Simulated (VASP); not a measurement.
# La16HO24 (a cell with a defect) in VASP: further runs

Runs on La16HO24 (a cell with a defect). Level: PBE. Tasks: single point.

Everything below comes from runs of VASP 6.6.1. Logs are shortened: lines on timing, memory, paths and dates and some standing lists are left out, and cuts for length are marked.

### 1 The cell of the first run

The cell holds a defect, 41 atoms: a = 7.881 Å, b = 7.881 Å, c = 12.376 Å, α = 90.00°, β = 90.00°, γ = 120.00°.

### 2 Single point, PBE, collinear spin

File INCAR:

```
PREC = Accurate ; ENCUT = 520
EDIFF = 1E-6 ; ISMEAR = -1
SIGMA = 0.01 ; LREAL = Auto
LASPH = True ; NELM = 200
ALGO = Normal ; ISIF = 2
LWAVE = False ; LCHARG = True
ISPIN = 2 ; MAGMOM = 0 0 0 0 0.01 0 0 0 0.01 0 0 0 0.03 0.07 0 0.02 0 0 0 0 0 0 0.01 0 0 0 0 0 0.01 0 0.01 0 0 0 0.02 0.13 0 0 0 0 0.06
LORBIT = 11 ; NUPDOWN = 1.0
LMAXMIX = 6 ; GGA = PE
LELF = True ; LVHAR = True
NBANDS = 190 ; GGA_COMPAT = False
ISYM = -1
```

File KPOINTS:

```
explicit points
1
Reciprocal
  0.25000000   0.25000000   0.25000000 1
```

File POSCAR:

```
La16HO24
1.0
    7.8811453700     -0.0000000600      0.0000000000
   -3.9405726400      6.8252721300      0.0000000000
    0.0000000000      0.0000000000     12.3757188400
La O H
16 24 1
Direct
    0.3247094165      0.1599947956      0.3721086475
    0.1601427898      0.3304934905      0.1244347112
    0.3373623376      0.1658288488      0.8775850632
    0.1711386166      0.3324515077      0.6233792234
    0.3322134791      0.6644069179      0.3768242524
    0.1596222756      0.8312084707      0.1243948752
    0.3370262149      0.6651671807      0.8743572103
    0.1710138705      0.8400756631      0.6237278093
    0.8446926555      0.1835080019      0.3787897948
    0.6659672273      0.3323609662      0.1217392718
    0.8362499845      0.1652398657      0.8726987207
    0.6615582668      0.3315281789      0.6223816248
    0.8441148108      0.6560778772      0.3781461958
    0.6664141914      0.8338247811      0.1126161654
    0.8360911782      0.6643915384      0.8730452057
    0.6678526390      0.8346423310      0.6209850999
    0.3361679651      0.1665069170      0.1712411236
    0.1730337415      0.3441342654      0.3214599533
   -0.0075865230     -0.0047060395     -0.0018964555
    0.3368732848      0.1665319710      0.6803773671
    0.1682499113      0.3330589560      0.8220921250
    0.0142366084      0.0063355717      0.5036630260
    0.3394817821      0.6673401344      0.1742489489
    0.1714814518      0.8267522383      0.3213476366
    0.0008902624      0.4988407693     -0.0013691326
    0.3351031145      0.6652320865      0.6739307920
    0.1684350373      0.8355227310      0.8225282209
    0.0024335949      0.4990902832      0.4881381096
    0.8275037893      0.1658080481      0.1772049792
    0.6635350053      0.3313045981      0.3239161338
    0.5073523845     -0.0034845452     -0.0055542632
    0.8373111448      0.1682623093      0.6723835688
    0.6669463811      0.3332869367      0.8214234770
    0.4987384832      0.0015067575      0.5019377929
    0.8276834722      0.6566456200      0.1765012625
    0.6659356301      0.8315439930      0.3280409043
    0.5063588458      0.5081352017     -0.0059203026
    0.8376426606      0.6641660529      0.6727439519
    0.6688341335      0.8342574379      0.8178347562
    0.4990227684      0.4945347183      0.5022719957
   -0.1913265337     -0.0970717356      0.2954756849
```

Potentials or basis: VASP PAW PBE potentials, release 64 (La, O, H).

On the command line:

```sh
cat potpaw_PBE.64/La/POTCAR potpaw_PBE.64/O/POTCAR potpaw_PBE.64/H/POTCAR > POTCAR
mpirun -np 1 vasp_std > vasp.out
```

OUTCAR:

```text
PREC = Accurate
   ENCUT = 520
   EDIFF = 1E-6
   ISMEAR = -1
   LREAL = Auto
   LASPH = True
   NELM = 200
   ISIF = 2
   ISPIN = 2
   LORBIT = 11
   NUPDOWN = 1.0
   GGA = PE
   ISYM = -1

 ion  position               nearest neighbor table
   1  0.325  0.160  0.372-  24 2.36  18 2.38  30 2.39  17 2.49  22 2.67  34 2.78  40 2.79
   2  0.160  0.330  0.124-  29 2.36  23 2.38  17 2.39  18 2.44  25 2.72  19 2.77
   3  0.337  0.166  0.878-  33 2.35  27 2.36  21 2.40  20 2.44  31 2.73  37 2.75  19 2.79
   4  0.171  0.332  0.623-  26 2.36  32 2.36  20 2.37  21 2.46  22 2.67  40 2.69
   5  0.332  0.664  0.377-  18 2.29  24 2.31  36 2.36  23 2.51  28 2.64  40 2.77  34 2.77
   6  0.160  0.831  0.124-  35 2.36  17 2.36  23 2.43  24 2.44  19 2.75  25 2.75
   7  0.337  0.665  0.874-  21 2.36  39 2.37  27 2.40  26 2.48  37 2.68  31 2.71  25 2.76
   8  0.171  0.840  0.624-  20 2.34  38 2.36  26 2.40  27 2.46  22 2.66  34 2.70
   9  0.845  0.184  0.379-  30 2.35  18 2.35  36 2.48  29 2.50  28 2.54  34 2.81
  10  0.666  0.332  0.122-  35 2.31  17 2.33  29 2.34  30 2.50  25 2.75  37 2.78  31 2.78
  11  0.836  0.165  0.873-  21 2.35  39 2.36  33 2.39  32 2.48  31 2.70  19 2.71  25 2.76
  12  0.662  0.332  0.622-  20 2.33  38 2.36  32 2.40  33 2.46  40 2.67  34 2.70
  13  0.844  0.656  0.378-  30 2.32  24 2.34  36 2.49  35 2.50  28 2.55  40 2.81
  14  0.666  0.834  0.113-  23 2.36  29 2.40  35 2.44  19 2.64  31 2.64  37 2.66  36 2.67
  15  0.836  0.664  0.873-  33 2.35  27 2.35  39 2.40  38 2.48  37 2.70  25 2.74  19 2.74
  16  0.668  0.835  0.621-  26 2.36  32 2.36  38 2.41  39 2.44  34 2.73  40 2.75  22 2.77
  17  0.336  0.167  0.171-  10 2.33   6 2.36   2 2.39   1 2.49
  18  0.173  0.344  0.321-   5 2.29   9 2.35   1 2.38   2 2.44
  19  0.992  0.995  0.998-  14 2.64  11 2.71  15 2.74   6 2.75   2 2.77   3 2.79
  20  0.337  0.167  0.680-  12 2.33   8 2.34   4 2.37   3 2.44
  21  0.168  0.333  0.822-  11 2.35   7 2.36   3 2.40   4 2.46
  22  0.014  0.006  0.504-   8 2.66   1 2.67   4 2.67  16 2.77
  23  0.339  0.667  0.174-  14 2.36   2 2.38   6 2.43   5 2.51
  24  0.171  0.827  0.321-   5 2.31  13 2.34   1 2.36   6 2.44
  25  0.001  0.499  0.999-   2 2.72  15 2.74  10 2.75   6 2.75  11 2.76   7 2.76
  26  0.335  0.665  0.674-   4 2.36  16 2.36   8 2.40   7 2.48
  27  0.168  0.836  0.823-  15 2.35   3 2.36   7 2.40   8 2.46
  28  0.002  0.499  0.488-   9 2.54  13 2.55   5 2.64
  29  0.828  0.166  0.177-  10 2.34   2 2.36  14 2.40   9 2.50
  30  0.664  0.331  0.324-  13 2.32   9 2.35   1 2.39  10 2.50
  31  0.507  0.997  0.994-  14 2.64  11 2.70   7 2.71   3 2.73  10 2.78
  32  0.837  0.168  0.672-   4 2.36  16 2.36  12 2.40  11 2.48
  33  0.667  0.333  0.821-  15 2.35   3 2.35  11 2.39  12 2.46
  34  0.499  0.002  0.502-   8 2.70  12 2.70  16 2.73   5 2.77   1 2.78   9 2.81
  35  0.828  0.657  0.177-  10 2.31   6 2.36  14 2.44  13 2.50
  36  0.666  0.832  0.328-  41 1.05   5 2.36   9 2.48  13 2.49  14 2.67
  37  0.506  0.508  0.994-  14 2.66   7 2.68  15 2.70   3 2.75  10 2.78
  38  0.838  0.664  0.673-  12 2.36   8 2.36  16 2.41  15 2.48
  39  0.669  0.834  0.818-  11 2.36   7 2.37  15 2.40  16 2.44
  40  0.499  0.495  0.502-  12 2.67   4 2.69  16 2.75   5 2.77   1 2.79  13 2.81
  41  0.809  0.903  0.295-  36 1.05

IMPORTANT INFORMATION: All symmetrisations will be switched off!
NOSYMM: (Re-)initialisation of all symmetry stuff for point group C_1.

----------------------------------------------------------------------------------------

                                     Primitive cell

  volume of cell :     665.7018

  direct lattice vectors                    reciprocal lattice vectors
     7.881145370 -0.000000060  0.000000000     0.126885111  0.073257152  0.000000000
    -3.940572640  6.825272130  0.000000000     0.000000001  0.146514305  0.000000000
     0.000000000  0.000000000 12.375718840     0.000000000  0.000000000  0.080803387

  length of vectors
     7.881145370  7.881145372 12.375718840     0.146514305  0.146514305  0.080803387

  position of ions in fractional coordinates (direct lattice)
     0.324709416  0.159994796  0.372108647
     0.160142790  0.330493490  0.124434711
     0.337362338  0.165828849  0.877585063
     0.171138617  0.332451508  0.623379223
     0.332213479  0.664406918  0.376824252
     0.159622276  0.831208471  0.124394875
[... 33 lines left out ...]
     0.499022768  0.494534718  0.502271996
     0.808673466  0.902928264  0.295475685

  ion indices of the primitive-cell ions
   primitive index   ion index
                 1           1
                 2           2
                 3           3
                 4           4
                 5           5
                 6           6
[... 33 lines left out ...]
                40          40
                41          41

----------------------------------------------------------------------------------------

 KPOINTS: explicit points

Read explicit list of k-points.

[... 46 lines left out ...]
  Thomas-Fermi vector in A             =   2.415992
   LORBIT       =     11    0 simple, 1 ext, 2 COOP (PROOUT), +10 PAW based schemes
   GGA     = PE    functional components
   LHFCALC =     F    Hartree Fock is set to
   AEXX    =    0.0000 exact exchange contribution
   IVDW    =     0    specifies the selected vdW correction
   LEPSILON=     F    determine dielectric tensor
   LRPA    =     F    only Hartree local field effects (RPA)
 spin polarized calculation
  energy-cutoff  :      520.00
  volume of cell :      665.70
 maximum number of plane-waves:     17910
 NGX is ok and might be reduce to    60

 number of electron     320.9999997 magnetization       1.0000161

 Free energy of the ion-electron system (eV)
  ---------------------------------------------------
  ext. energy  EPLUGINS =         0.00000000
  ---------------------------------------------------
  free energy    TOTEN  =      -336.04353795 eV

  energy without entropy =     -336.04353795  energy(sigma->0) =     -336.04353795

 E-fermi :   6.0538     XC(G=0): -10.4185

 val. band max:        8.9629356468   @ k =   0.2500   0.2500   0.2500
 cond. band min:       9.6278188359   @ k =   0.2500   0.2500   0.2500
 fundamental gap:      0.6648831891
 Fermi energy:         9.2661531500

 spin component 1

 k-point     1 :       0.2500    0.2500    0.2500
  band No.  band energies     occupation
      1     -23.9938      1.00000
      2     -23.9319      1.00000
      3     -23.9122      1.00000
      4     -23.8902      1.00000
      5     -23.8736      1.00000
      6     -23.8489      1.00000
[... 164 lines left out ...]
    171      10.4445      0.00000
    172      10.4661      0.00000
 Fermi energy:         6.0537698690

 spin component 2

 k-point     1 :       0.2500    0.2500    0.2500
  band No.  band energies     occupation
      1     -23.9719      1.00000
      2     -23.9185      1.00000
      3     -23.9006      1.00000
      4     -23.8816      1.00000
      5     -23.8596      1.00000
      6     -23.8413      1.00000
[... 164 lines left out ...]
    171      10.4693      0.00000
    172      10.4804      0.00000
 [bands above 172 left out]

------------------------ aborting loop because EDIFF is reached ----------------------------------------

  FORCE on cell =-STRESS in cart. coord.  units (eV):
  Direction    XX          YY          ZZ          XY          YZ          ZX
  --------------------------------------------------------------------------------------
  -------------------------------------------------------------------------------------
  Total        0.1165088      3.3413052      1.5696755      0.1203139      0.0598772      1.1602267
  in kB        0.2804076      8.0416837      3.7778152      0.2895653      0.1441095      2.7923746
  external PRESSURE =       4.0333022 kB  Pullay stress =       0.0000000 kB

 VOLUME and BASIS-vectors are now :
 -----------------------------------------------------------------------------
  energy-cutoff  :      520.00
  volume of cell :      665.70
      direct lattice vectors                 reciprocal lattice vectors
     7.881145370 -0.000000060  0.000000000     0.126885111  0.073257152  0.000000000
    -3.940572640  6.825272130  0.000000000     0.000000001  0.146514305  0.000000000
     0.000000000  0.000000000 12.375718840     0.000000000  0.000000000  0.080803387

 POSITION                                       TOTAL-FORCE (eV/Angst)
 -----------------------------------------------------------------------------------
      1.92861      1.09201      4.60511        -0.014011     -0.009364     -0.020048
     -0.04022      2.25571      1.53997        -0.006035     -0.007555      0.022281
      2.00534      1.13183     10.86075         0.000410     -0.000371     -0.015760
      0.03872      2.26907      7.71477        -0.010033      0.005429      0.018441
      0.00008      4.53476      4.66347         0.027909      0.016416     -0.018808
     -2.01743      5.67322      1.53948        -0.013158     -0.000311      0.026529
[... 33 lines left out ...]
      1.98412      3.37533      6.21598        -0.001392      0.039061     -0.004612
      2.81522      6.16273      3.65672         0.213715      0.134632     -0.072597
 -----------------------------------------------------------------------------------
    total drift:                               -0.010794      0.006501     -0.003306

  FREE ENERGIE OF THE ION-ELECTRON SYSTEM (eV)
  ---------------------------------------------------
  free  energy   TOTEN  =      -336.0435379541 eV

  energy  without entropy=     -336.0435379541  energy(sigma->0) =     -336.04353795

 total charge

# of ion       s       p       d       f       tot
--------------------------------------------------
    1        2.016   5.694   0.635   0.235   8.579
    2        2.017   5.690   0.637   0.235   8.580
    3        2.018   5.692   0.640   0.240   8.590
    4        2.019   5.695   0.649   0.242   8.605
    5        2.018   5.695   0.661   0.260   8.634
    6        2.017   5.690   0.638   0.234   8.579
[... 33 lines left out ...]
   40        1.557   3.369   0.000   0.000   4.927
   41        0.561   0.098   0.000   0.000   0.658
--------------------------------------------------
tot         70.423 173.592  10.315   3.873 258.203

 magnetization (x)

# of ion       s       p       d       f       tot
--------------------------------------------------
    1        0.000   0.001   0.026   0.016   0.042
    2       -0.000   0.000   0.012   0.009   0.022
    3        0.000   0.000   0.001   0.000   0.001
    4        0.000   0.000   0.002   0.002   0.004
    5        0.000   0.001   0.022   0.016   0.039
    6        0.000   0.000   0.012   0.009   0.021
[... 33 lines left out ...]
   40        0.000  -0.001   0.000   0.000  -0.001
   41        0.019   0.014   0.000   0.000   0.033
--------------------------------------------------
tot          0.028   0.165   0.191   0.128   0.513
```

Run time: 34 min. Hardware: 1 thread of Intel Xeon Platinum 8488C (Sapphire Rapids), shared host; peak memory 1.1 GiB.

Results:

```
Free energy                                           : -336.0435 eV
Pressure                                              : 0.4 GPa
Largest force                                         : 0.263 eV/Å
Net moment                                            : 1.00 μB per cell
Site moments                                          : La +0.04, +0.02, +0.00, +0.06, +0.07 (each value once); O +0.01, -0.00, +0.00, +0.02, +0.08 (each value once); H +0.03 μB
Valence electrons inside the program's atomic spheres : La 8.58, 8.59, 8.61, 8.63, 8.60, 8.57 (each value once); O 5.03, 5.04, 4.93, 5.01, 5.02, 4.95, 5.10 (each value once); H 0.66
```

Forces in eV/Å, atoms in the order of the input:
```
La  -0.014 -0.009 -0.020
La  -0.006 -0.008  0.022
La   0.000  0.000 -0.016
La  -0.010  0.005  0.018
La   0.028  0.016 -0.019
La  -0.013  0.000  0.027
La  -0.001 -0.003  0.000
La  -0.003 -0.009  0.018
La   0.000 -0.004 -0.006
La  -0.005 -0.002  0.024
La  -0.001  0.000 -0.004
La   0.002  0.003  0.015
La   0.000 -0.004  0.001
La  -0.006  0.003  0.029
La   0.000 -0.004 -0.006
La  -0.003  0.002  0.029
O   -0.003  0.000  0.001
O    0.003  0.008  0.019
O   -0.007 -0.008  0.010
O   -0.001 -0.002 -0.019
O   -0.004 -0.004  0.003
O   -0.027 -0.015 -0.003
O   -0.010 -0.007 -0.006
O    0.008 -0.011  0.018
O   -0.010  0.001 -0.009
O   -0.005 -0.004  0.006
O   -0.005  0.000  0.000
O   -0.001 -0.004  0.018
O   -0.018  0.014 -0.007
O   -0.007 -0.008  0.021
O    0.001 -0.004 -0.005
O   -0.003  0.001  0.004
O   -0.005 -0.001  0.000
O    0.036 -0.025 -0.002
O   -0.009 -0.016  0.002
O   -0.112 -0.074 -0.088
O    0.001  0.003 -0.005
O    0.001 -0.004  0.001
O   -0.005  0.000  0.003
O   -0.001  0.039 -0.005
H    0.214  0.135 -0.073
```

Caveat: spin-orbit coupling is left out, which moves the levels of the heavy elements; the total moment is fixed, so each spin has its own Fermi level and the state may be an excited one.

### 3 Single point, PBE

File INCAR:

```
PREC = Accurate
ENCUT = 520
EDIFF = 1E-6
ISMEAR = -1
SIGMA = 0.01
LREAL = Auto
LASPH = True
NELM = 80
ALGO = Normal
ISIF = 2
LWAVE = False
LCHARG = False
GGA = PE
NELECT = 320.0
NBANDS = 186
```

File KPOINTS:

```
Automatic mesh
0
Gamma
  1 1 1
  0.25 0.25 0.25
```

File POSCAR:

```
La16HO24
1.0
    7.8811453700     -0.0000000600      0.0000000000
   -3.9405726400      6.8252721300      0.0000000000
    0.0000000000      0.0000000000     12.3757188400
La O H
16 24 1
Direct
    0.3458638415      0.1606617289      0.3732510458
    0.1634694733      0.3339097645      0.1262288696
    0.3349963719      0.1615745129      0.8739126300
    0.1743449911      0.3324844735      0.6266072380
    0.3396292117      0.6603325017      0.3771283156
    0.1680913781      0.8323946506      0.1240609956
    0.3378729940      0.6620713335      0.8780083113
    0.1697623078      0.8298599532      0.6223843721
    0.8499555115      0.1496409274      0.4006912297
    0.6542274787      0.3458783759      0.1032493560
    0.8387583191      0.1617082849      0.8762131025
    0.6689592659      0.3310808708      0.6248519460
    0.8390164324      0.6538672694      0.3732946797
    0.6669102384      0.8385325788      0.1266776516
    0.8389988990      0.6652016160      0.8740297949
    0.6671576796      0.8251183151      0.6265892188
    0.3362872886      0.1663296347      0.1730692195
    0.1686656708      0.3251861564      0.3269012534
   -0.0106335393      0.0133207875      0.0075936599
    0.3384332975      0.1598156087      0.6786141564
    0.1705190382      0.3312818840      0.8221835945
    0.0067245686     -0.0091435181      0.5001142221
    0.3369633781      0.6637442338      0.1790680629
    0.1697855370      0.8297132924      0.3209208331
    0.0015951522      0.4930736733      0.0015040742
    0.3376278856      0.6617138385      0.6781425878
    0.1686583112      0.8320008202      0.8270796333
    0.0052453096      0.4951836258      0.5000533771
    0.8236659823      0.1794719721      0.1906135741
    0.6789672915      0.3205582135      0.3162167023
    0.5084644264      0.0002520091      0.0025451451
    0.8391897379      0.1603881910      0.6726324432
    0.6674071760      0.3325663793      0.8276156022
    0.5036097803     -0.0075106119      0.5000910315
    0.8336398253      0.6640724302      0.1724850918
    0.6744691133      0.8313614362      0.3261645689
    0.4973019639      0.5009239141      0.0023094416
    0.8399124506      0.6610549681      0.6793335489
    0.6687533152      0.8297134433      0.8226583952
    0.5110722208      0.4887783179      0.4997729085
   -0.2359222094      0.2415257523      0.2444514973
```

Potentials or basis: VASP PAW PBE potentials, release 64 (La, O, H).

On the command line:

```sh
cat potpaw_PBE.64/La/POTCAR potpaw_PBE.64/O/POTCAR potpaw_PBE.64/H/POTCAR > POTCAR
mpirun -np 1 vasp_std > vasp.out
```

Run time: 53 min. Hardware: 1 thread of Intel Xeon Platinum 8259CL at 2.50GHz (Skylake/Cascade Lake), shared host; peak memory 1 GiB.

The run converged. Its results:

* Free energy: -345.5467 eV
* Largest force: 0.168 eV/Å

Forces in eV/Å, atoms in the order of the input:
```
La  -0.117  0.076  0.007
La   0.119 -0.064  0.028
La  -0.131  0.066 -0.006
La   0.133 -0.073 -0.004
La  -0.137  0.075 -0.024
La   0.114 -0.070  0.034
La  -0.140  0.069  0.009
La   0.118 -0.066 -0.003
La  -0.101  0.058  0.024
La   0.059 -0.052  0.021
La  -0.142  0.084 -0.011
La   0.119 -0.074  0.016
La  -0.129  0.070 -0.004
La   0.121 -0.089  0.010
La  -0.120  0.069 -0.003
La   0.128 -0.073  0.021
O   -0.132  0.068  0.002
O    0.118 -0.047 -0.023
O    0.012 -0.024 -0.021
O   -0.126  0.085  0.010
O    0.109 -0.070  0.023
O   -0.021  0.014  0.018
O   -0.098  0.061 -0.030
O    0.122 -0.070  0.005
O   -0.015 -0.003 -0.005
O   -0.122  0.078 -0.016
O    0.110 -0.070 -0.009
O   -0.019  0.009  0.018
O   -0.009 -0.004 -0.113
O    0.157 -0.059 -0.004
O   -0.006  0.001 -0.015
O   -0.137  0.077  0.006
O    0.128 -0.068  0.000
O   -0.004  0.024  0.009
O   -0.120  0.092  0.008
O    0.108 -0.062 -0.012
O    0.016 -0.002  0.035
O   -0.139  0.079 -0.014
O    0.128 -0.065  0.018
O    0.007  0.013  0.013
H    0.039 -0.062 -0.017
```

Levels at points of the mesh, in eV from the Fermi level:
```csv
k point,band 158,band 159,band 160,band 161,band 162,band 163
"(0.25, 0.25, 0.25)",-0.33,-0.27,-0.26,3.79,3.86,3.99
```

Caveat: the cell carries a net charge on a neutralising background, which shifts energy and pressure; the cell is charged against a uniform background, so pressure and absolute levels hang on convention; spin-orbit coupling is left out, which moves the levels of the heavy elements.
